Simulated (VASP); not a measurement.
# Pd (Fm-3m) in VASP: a series of runs

The runs below take Pd through single point, with r2SCAN, PBE.

Everything below comes from runs of VASP 6.6.1. Logs are shortened: lines on timing, memory, paths and dates and some standing lists are left out, and cuts for length are marked.

## (1) The cell of the first run

It takes space group Fm-3m (No. 225, cubic). Conventional cell: a = 3.906 Å, b = 3.906 Å, c = 3.906 Å, α = 90.00°, β = 90.00°, γ = 90.00°. Pd (site symmetry m-3m) has 12 Pd at 2.76 Å within 3.6 Å.

## (2) Single point, r2SCAN

Contents of POSCAR:

```
Pd
1.0
    0.0000000000      1.9528092299      1.9528092299
    1.9528092299      0.0000000000      1.9528092299
    1.9528092299      1.9528092299      0.0000000000
Pd
1
Direct
    0.0000000000      0.0000000000      0.0000000000
```

Contents of INCAR.step1:

```
SYSTEM = Pd
ALGO = Normal ; EDIFF = 1E-5
ENCUT = 550 ; GGA = PE
GGA_COMPAT = .False. ; ISMEAR = -1
LASPH = .True. ; LCHARG = .False.
LREAL = .False. ; LWAVE = .True.
NBANDS = 11 ; NELM = 120
PREC = Accurate ; SIGMA = 0.02
```

Contents of INCAR.step2:

```
SYSTEM = Pd
ALGO = Normal ; EDIFF = 1E-6
ENCUT = 550 ; GGA_COMPAT = .False.
ISIF = 2 ; ISMEAR = -1
ISTART = 1 ; LASPH = .True.
LCHARG = .False. ; LMIXTAU = .True.
LREAL = .False. ; LWAVE = .False.
METAGGA = R2SCAN ; NBANDS = 11
NELM = 120 ; PREC = Accurate
SIGMA = 0.02
```

Contents of KPOINTS:

```
k-points
0
Gamma
  12 12 12
  0 0 0
```

Potentials or basis: VASP PAW PBE potentials, release 64 (Pd).

Started as:

```console
$ cat potpaw_PBE.64/Pd/POTCAR > POTCAR
$ cp INCAR.step1 INCAR
$ mpirun -np 1 vasp_std > vasp.out
$ cp INCAR.step2 INCAR
$ mpirun -np 1 vasp_std > vasp.out
```

OUTCAR:

```text
SYSTEM = Pd
   EDIFF = 1E-6
   ENCUT = 550
   ISIF = 2
   ISMEAR = -1
   ISTART = 1
   LASPH = .True.
   LREAL = .False.
   METAGGA = R2SCAN
   NELM = 120
   PREC = Accurate

 ion  position               nearest neighbor table
   1  0.000  0.000  0.000-

  LATTYP: Found a face centered cubic cell.
 ALAT       =     3.9056184598

  Lattice vectors:

 A1 = (   0.0000000000,   1.9528092299,   1.9528092299)
 A2 = (   1.9528092299,   0.0000000000,   1.9528092299)
 A3 = (   1.9528092299,   1.9528092299,   0.0000000000)

Analysis of symmetry for initial positions (statically):
=====================================================================
 Subroutine PRICEL returns:
 Original cell was already a primitive cell.

 Routine SETGRP: Setting up the symmetry group for a
 face centered cubic supercell.

 Subroutine GETGRP returns: Found 48 space group operations
 (whereof 48 operations were pure point group operations)
 out of a pool of 48 trial point group operations.

The static configuration has the point symmetry O_h .

Analysis of symmetry for dynamics (positions and initial velocities):
=====================================================================
 Subroutine PRICEL returns:
 Original cell was already a primitive cell.

 Routine SETGRP: Setting up the symmetry group for a
 face centered cubic supercell.

 Subroutine GETGRP returns: Found 48 space group operations
 (whereof 48 operations were pure point group operations)
 out of a pool of 48 trial point group operations.

The dynamic configuration has the point symmetry O_h .

 Subroutine INISYM returns: Found 48 space group operations
 (whereof 48 operations are pure point group operations),
 and found     1 'primitive' translations

----------------------------------------------------------------------------------------

                                     Primitive cell

  volume of cell :      14.8939

  direct lattice vectors                    reciprocal lattice vectors
     0.000000000  1.952809230  1.952809230    -0.256041395  0.256041395  0.256041395
     1.952809230  0.000000000  1.952809230     0.256041395 -0.256041395  0.256041395
     1.952809230  1.952809230  0.000000000     0.256041395  0.256041395 -0.256041395

  length of vectors
     2.761689298  2.761689298  2.761689298     0.443476706  0.443476706  0.443476706

  position of ions in fractional coordinates (direct lattice)
     0.000000000  0.000000000  0.000000000

  ion indices of the primitive-cell ions
   primitive index   ion index
                 1           1

----------------------------------------------------------------------------------------

 KPOINTS: k-points

Automatic generation of k-mesh.
 Grid dimensions read from file:
 generate k-points for:   12   12   12

 Generating k-lattice:

  Cartesian coordinates                     Fractional coordinates (reciprocal lattice)
    -0.021336783  0.021336783  0.021336783     0.083333333  0.000000000  0.000000000
     0.021336783 -0.021336783  0.021336783     0.000000000  0.083333333  0.000000000
     0.021336783  0.021336783 -0.021336783     0.000000000  0.000000000  0.083333333

  Length of vectors
     0.036956392  0.036956392  0.036956392

  Shift w.r.t. Gamma in fractional coordinates (k-lattice)
     0.000000000  0.000000000  0.000000000

 Subroutine IBZKPT returns following result:
 ===========================================

 Found     72 irreducible k-points:

 Following reciprocal coordinates:
            Coordinates               Weight
  0.000000  0.000000  0.000000      1.000000
  0.083333  0.000000  0.000000      8.000000
  0.166667  0.000000  0.000000      8.000000
  0.250000  0.000000  0.000000      8.000000
  0.333333  0.000000  0.000000      8.000000
  0.416667  0.000000  0.000000      8.000000
[... 16 lines left out ...]
  0.500000  0.166667  0.000000     24.000000
 -0.416667  0.166667  0.000000     24.000000
 [... further k-points ...]
   k-points           NKPTS =     72   k-points in BZ     NKDIM =     72   number of bands    NBANDS=     11
   number of dos      NEDOS =    301   number of ions     NIONS =      1
   total plane-waves  NPLWV =  13824
   dimension x,y,z NGX =    24 NGY =   24 NGZ =   24
   dimension x,y,z NGXF=    48 NGYF=   48 NGZF=   48
   ions per type =               1
   NGX,Y,Z   is equivalent  to a cutoff of  14.45, 14.45, 14.45 a.u.
   NGXF,Y,Z  is equivalent  to a cutoff of  28.89, 28.89, 28.89 a.u.
 SYSTEM =  Pd
   PREC   = accura    normal or accurate (medium, high low for compatibility)
   ISTART =      1    job   : 0-new  1-cont  2-samecut
   ICHARG =      0    charge: 1-file 2-atom 10-const
   ISPIN  =      1    spin polarized calculation?
   LNONCOLLINEAR =      F non collinear calculations
   LSORBIT =      F    spin-orbit coupling
   LASPH  =      T    aspherical Exc in radial PAW
   ENCUT  =  550.0 eV  40.42 Ry    6.36 a.u.   5.28  5.28  5.28*2*pi/ulx,y,z
   NELM   =    120;   NELMIN=  2; NELMDL=  0     # of ELM steps
   EDIFF  = 0.1E-05   stopping-criterion for ELM
   LREAL  =      F    real-space projection
   EDIFFG = 0.1E-04   stopping-criterion for IOM
   NSW    =      0    number of steps for IOM
   IBRION =     -1    ionic relax: 0-MD 1-quasi-New 2-CG
   NFREE  =      0    steps in history (QN), initial steepest desc. (CG)
   ISIF   =      2    stress and relaxation
   ISYM   =      2    0-nonsym 1-usesym 2-fastsym
   POTIM  = 0.5000    time-step for ionic-motion
   TEBEG  =    0.0;   TEEND  =   0.0 temperature during run
   PSTRESS=    0.0 pullay stress
   NELECT =      10.0000    total number of electrons
   NUPDOWN=      -1.0000    fix difference up-down
   EMIN   =  10.00;   EMAX   =-10.00  energy-range for DOS
   EFERMI =   0.00;   METHOD = LEGACY
   ISMEAR =    -1;   SIGMA  =   0.02  broadening in eV -4-tet -1-fermi 0-gaus
   EFERMI_NEDOS =   21; number of points for ismear=-14 and -15
   IALGO  =     38    algorithm
   IMIX   =      4    mixing-type and parameters
     AMIX     =   0.40;   BMIX     =  1.00
     AMIX_MAG =   1.60;   BMIX_MAG =  1.00
  volume/ion in A,a.u.               =      14.89       100.51
  Fermi-wavevector in a.u.,A,eV,Ry     =   1.433524  2.708968 27.959857  2.054991
  Thomas-Fermi vector in A             =   2.553033
   LORBIT       =      0    0 simple, 1 ext, 2 COOP (PROOUT), +10 PAW based schemes
   METAGGA = R2SCAN    functional components
   LHFCALC =     F    Hartree Fock is set to
   AEXX    =    0.0000 exact exchange contribution
   IVDW    =     0    specifies the selected vdW correction
   LEPSILON=     F    determine dielectric tensor
   LRPA    =     F    only Hartree local field effects (RPA)
 non-spin polarized calculation
  energy-cutoff  :      550.00
  volume of cell :       14.89
 maximum number of plane-waves:       448
 NGX is ok and might be reduce to    24

 number of electron       9.9999998 magnetization

 Free energy of the ion-electron system (eV)
  ---------------------------------------------------
  ext. energy  EPLUGINS =         0.00000000
  ---------------------------------------------------
  free energy    TOTEN  =       -22.94935652 eV

  energy without entropy =      -22.94529357  energy(sigma->0) =      -22.94732504

 E-fermi :   9.4063     XC(G=0): -14.0656

 val. band max:        9.3961830524   @ k =   0.5000   0.0000   0.0000
 cond. band min:       9.4077613542   @ k =   0.5000   0.0833   0.0000
 fundamental gap:      0.0115783018
 Fermi energy:         9.4062872814

 k-point     1 :       0.0000    0.0000    0.0000
  band No.  band energies     occupation
      1       2.3298      2.00000
      2       6.5625      2.00000
      3       6.5625      2.00000
      4       6.5625      2.00000
      5       8.1444      2.00000
      6       8.1444      2.00000
      7      27.4615      0.00000
      8      31.8932      0.00000
      9      32.3984      0.00000
     10      32.3984      0.00000
     11      32.3984      0.00000

 k-point     2 :       0.0833    0.0000    0.0000
  band No.  band energies     occupation
      1       2.5868      2.00000
      2       6.4764      2.00000
      3       6.6489      2.00000
      4       6.6489      2.00000
      5       8.1059      2.00000
      6       8.1059      2.00000
      7      27.7052      0.00000
      8      30.8404      0.00000
      9      31.9192      0.00000
     10      32.6798      0.00000
     11      32.6798      0.00000

 k-point     3 :       0.1667    0.0000    0.0000
  band No.  band energies     occupation
      1       3.2774      2.00000
      2       6.3352      2.00000
      3       6.8208      2.00000
      4       6.8208      2.00000
      5       8.0855      2.00000
      6       8.0855      2.00000
      7      27.4390      0.00000
      8      28.8390      0.00000
      9      31.9105      0.00000
     10      33.4029      0.00000
     11      33.4029      0.00000

 k-point     4 :       0.2500    0.0000    0.0000
  band No.  band energies     occupation
      1       4.0158      2.00000
      2       6.5952      2.00000
      3       6.8466      2.00000
      4       6.8466      2.00000
      5       8.3170      2.00000
      6       8.3170      2.00000
      7      24.6020      0.00000
      8      28.5468      0.00000
      9      31.9040      0.00000
     10      33.9942      0.00000
     11      33.9942      0.00000
[... 239 lines left out ...]
 k-point    22 :       0.4167    0.1667    0.0000
  band No.  band energies     occupation
      1       4.7026      2.00000
      2       6.1360      2.00000
      3       6.7844      2.00000
      4       7.2581      2.00000
      5       9.3468      1.90286
      6      10.7740      0.00000
      7      20.7356      0.00000
      8      27.4933      0.00000
      9      28.7999      0.00000
     10      30.5375      0.00000
     11      31.9781      0.00000

 k-point    23 :       0.5000    0.1667    0.0000
  band No.  band energies     occupation
      1       4.6533      2.00000
      2       6.0623      2.00000
      3       7.1058      2.00000
      4       7.3262      2.00000
      5       9.4405      0.30680
      6      12.7447      0.00000
      7      17.9131      0.00000
      8      26.6044      0.00000
      9      29.0859      0.00000
     10      29.6211      0.00000
     11      31.9454      0.00000

 k-point    24 :      -0.4167    0.1667    0.0000
  band No.  band energies     occupation
      1       4.7065      2.00000
      2       6.0687      2.00000
      3       7.0330      2.00000
      4       7.5339      2.00000
      5       9.1726      1.99998
      6      13.3231      0.00000
      7      17.3725      0.00000
      8      25.9893      0.00000
      9      29.1683      0.00000
     10      30.1712      0.00000
     11      31.9344      0.00000

 [... further k-points ...]
[... 5 lines left out ...]
  --------------------------------------------------------------------------------------
  -------------------------------------------------------------------------------------
  Total        0.0672663      0.0672663      0.0672663      0.0000000     -0.0000000      0.0000000
  in kB        7.2360051      7.2360051      7.2360051      0.0000000     -0.0000000      0.0000000
  external PRESSURE =       7.2360051 kB  Pullay stress =       0.0000000 kB

 VOLUME and BASIS-vectors are now :
 -----------------------------------------------------------------------------
  energy-cutoff  :      550.00
  volume of cell :       14.89
      direct lattice vectors                 reciprocal lattice vectors
     0.000000000  1.952809230  1.952809230    -0.256041395  0.256041395  0.256041395
     1.952809230  0.000000000  1.952809230     0.256041395 -0.256041395  0.256041395
     1.952809230  1.952809230  0.000000000     0.256041395  0.256041395 -0.256041395

 POSITION                                       TOTAL-FORCE (eV/Angst)
 -----------------------------------------------------------------------------------
      0.00000      0.00000      0.00000         0.000000      0.000000     -0.000000
 -----------------------------------------------------------------------------------
    total drift:                               -0.000000      0.000000      0.000000

  FREE ENERGIE OF THE ION-ELECTRON SYSTEM (eV)
  ---------------------------------------------------
  free  energy   TOTEN  =       -22.9493565189 eV

  energy  without entropy=      -22.9452935681  energy(sigma->0) =      -22.94732504
```

Wall time 27 s (1 thread of Intel Xeon 8481C, shared host); peak memory 0.15 GiB.

What came out:

* Free energy: -22.9494 eV
* Pressure: 0.7 GPa
* Band gap on the k mesh: zero (bands 5 and 6 overlap by 1.65 eV)

Levels at points of the mesh, in eV from the Fermi level:
| k point | band 3 | band 4 | band 5 | band 6 | band 7 | band 8 |
| --- | --- | --- | --- | --- | --- | --- |
| (0.00, 0.00, 0.00) | -2.84 | -2.84 | -1.26 | -1.26 | 18.06 | 22.49 |
| (0.50, 0.00, 0.00) | -2.92 | -0.01 | -0.01 | 1.35 | 7.66 | 17.46 |
| (0.50, 0.50, 0.00) | -0.07 | 0.33 | 0.33 | 3.69 | 11.24 | 13.91 |

Caveat: the PAW data sets were made with another functional, which shifts forces and pressure a little.

[end of part 1 of 2]
